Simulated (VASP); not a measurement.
# Ho2O (P4/mmm) in VASP: a series of runs, part 2 of 2

VASP 6.6.1. Earlier steps stand in the parts before.

## (4) Single point, PBE

This run uses another cell than the first one, of 19.00 Å³/atom.

File INCAR:

```
SYSTEM = Ho2O
PREC = Accurate
ENCUT = 600
EDIFF = 1E-6
ISMEAR = 0
SIGMA = 0.1
LREAL = .False.
LASPH = .True.
NELM = 200
ALGO = Normal
ISIF = 2
LWAVE = .False.
LCHARG = .True.
GGA = PE
LELF = .True.
LVHAR = .True.
NBANDS = 19
GGA_COMPAT = .False.
LMAXMIX = 6
```

File KPOINTS:

```
Automatic mesh
0
Gamma
  10 10 8
  0 0 0
```

File POSCAR:

```
Ho2O
1.0
    3.5077244373      0.0000000000      0.0000000000
    0.0000000000      3.5077244373      0.0000000000
    0.0000000000      0.0000000000      4.6332578304
Ho O
2 1
Direct
    0.5000000000      0.5000000000      0.0000000000
    0.0000000000      0.0000000000      0.5000000000
    0.0000000000      0.0000000000      0.0000000000
```

Potentials or basis: VASP PAW PBE potentials, release 64 (Ho_3, O), 4f in core.

Run with:

```bash
$ cat potpaw_PBE.64/Ho_3/POTCAR potpaw_PBE.64/O/POTCAR > POTCAR
$ mpirun -np 1 vasp_std > vasp.out
```

OUTCAR:

```text
SYSTEM = Ho2O
   PREC = Accurate
   ENCUT = 600
   EDIFF = 1E-6
   ISMEAR = 0
   LREAL = .False.
   LASPH = .True.
   NELM = 200
   ISIF = 2
   GGA = PE

 ion  position               nearest neighbor table
   1  0.500  0.500  0.000-   3 2.48   3 2.48   3 2.48   3 2.48   2 3.39   2 3.39   2 3.39   2 3.39
                             2 3.39   2 3.39   2 3.39   2 3.39
   2  0.000  0.000  0.500-   3 2.32   3 2.32   1 3.39   1 3.39   1 3.39   1 3.39   1 3.39   1 3.39
                             1 3.39   1 3.39
   3  0.000  0.000  0.000-   2 2.32   2 2.32   1 2.48   1 2.48   1 2.48   1 2.48

  LATTYP: Found a simple tetragonal cell.
 ALAT       =     3.5077244373
 C/A-ratio  =     1.3208728089
[... 724 lines left out ...]
  --------------------------------------------------------------------------------------
  -------------------------------------------------------------------------------------
  Total        0.2022709      0.2022709      0.3915042      0.0000000     -0.0000000     -0.0000000
  in kB        5.6846887      5.6846887     11.0029610      0.0000000     -0.0000000     -0.0000000
  external PRESSURE =       7.4574462 kB  Pullay stress =       0.0000000 kB

 VOLUME and BASIS-vectors are now :
 -----------------------------------------------------------------------------
  energy-cutoff  :      600.00
  volume of cell :       57.01
      direct lattice vectors                 reciprocal lattice vectors
     3.507724437  0.000000000  0.000000000     0.285085108  0.000000000  0.000000000
     0.000000000  3.507724437  0.000000000     0.000000000  0.285085108  0.000000000
     0.000000000  0.000000000  4.633257830     0.000000000  0.000000000  0.215830855

 POSITION                                       TOTAL-FORCE (eV/Angst)
 -----------------------------------------------------------------------------------
      1.75386      1.75386      0.00000         0.000000      0.000000      0.000000
      0.00000      0.00000      2.31663         0.000000      0.000000      0.000000
      0.00000      0.00000      0.00000         0.000000      0.000000      0.000000
 -----------------------------------------------------------------------------------
    total drift:                               -0.000000      0.000000     -0.000000

  FREE ENERGIE OF THE ION-ELECTRON SYSTEM (eV)
  ---------------------------------------------------
  free  energy   TOTEN  =       -19.4960602944 eV

  energy  without entropy=      -19.4823475721  energy(sigma->0) =      -19.48920393
```

stdout:

```text
POSCAR found type information on POSCAR HoO
 POSCAR found :  2 types and       3 ions
 scaLAPACK will be used
 LDA part: xc-table for (Slater+PW92), standard interpolation
 POSCAR, INCAR and KPOINTS ok, starting setup
 FFT: planning ... GRIDC
 FFT: planning ... GRID_SOFT
 FFT: planning ... GRID
 WAVECAR not read
 entering main loop
```

Run time: 59 s. Hardware: 1 thread of Intel Xeon 6975P-C (Granite Rapids), shared host; peak memory 0.28 GiB.

What came out:

- Free energy: -19.4961 eV
- Pressure: 0.7 GPa
- Band gap on the k mesh: zero (bands 12 and 13 overlap by 1.92 eV)

Levels at points of the mesh, in eV from the Fermi level:
```csv
k point,band 9,band 10,band 11,band 12,band 13,band 14,band 15,band 16
"(0.00, 0.00, 0.00)",-4.65,-4.55,-4.43,-1.73,1.48,1.48,1.99,2.16
"(0.50, 0.00, 0.00)",-5.79,-4.77,-0.98,-0.85,0.42,1.77,2.87,3.10
"(0.50, 0.50, 0.00)",-5.08,-4.36,-2.29,-1.47,-1.47,3.58,4.06,4.06
"(0.00, 0.00, 0.50)",-4.87,-4.87,-2.77,-0.62,0.07,0.15,2.87,2.87
"(0.50, 0.00, 0.50)",-6.65,-6.02,-1.61,0.30,1.08,1.29,3.40,4.70
"(0.50, 0.50, 0.50)",-5.40,-5.40,-0.75,-0.05,-0.05,2.29,2.29,3.01
```

Caveat: spin-orbit coupling is left out, which moves the levels of the heavy elements; the 4f electrons are frozen in the core, so they carry no moment and show no levels; the run has no spin polarisation. With open d or f shells a metallic result of PBE can be an artefact of self-interaction; +U or a hybrid may open a gap.

## (5) Summary

```tsv
cell	k mesh	smearing	gap on the mesh (eV)	pressure (GPa)
a = 3.347, b = 3.347, c = 5.115 Å, 3 atoms, atomic positions A	6 × 6 × 4	gaussian 0.1 eV	none	1.1
a = 3.487, b = 3.487, c = 7.534 Å, 3 atoms, atomic positions B	7 × 7 × 3	gaussian 0.2 eV	none	1.3
a = 3.508, b = 3.508, c = 4.633 Å, 3 atoms, atomic positions A	10 × 10 × 8	gaussian 0.1 eV	none	0.7
```

Alike in all rows: task single point; level PBE; potentials or basis VASP PAW PBE potentials, release 64 (Ho_3, O), 4f in core; no spin polarisation; cutoff (eV) 600.

Caveats: spin-orbit coupling is left out, which moves the levels of the heavy elements; the 4f electrons are frozen in the core, so they carry no moment and show no levels; the run has no spin polarisation.

Total energies depend on the potentials used, so only differences within one code and one set of settings carry meaning.
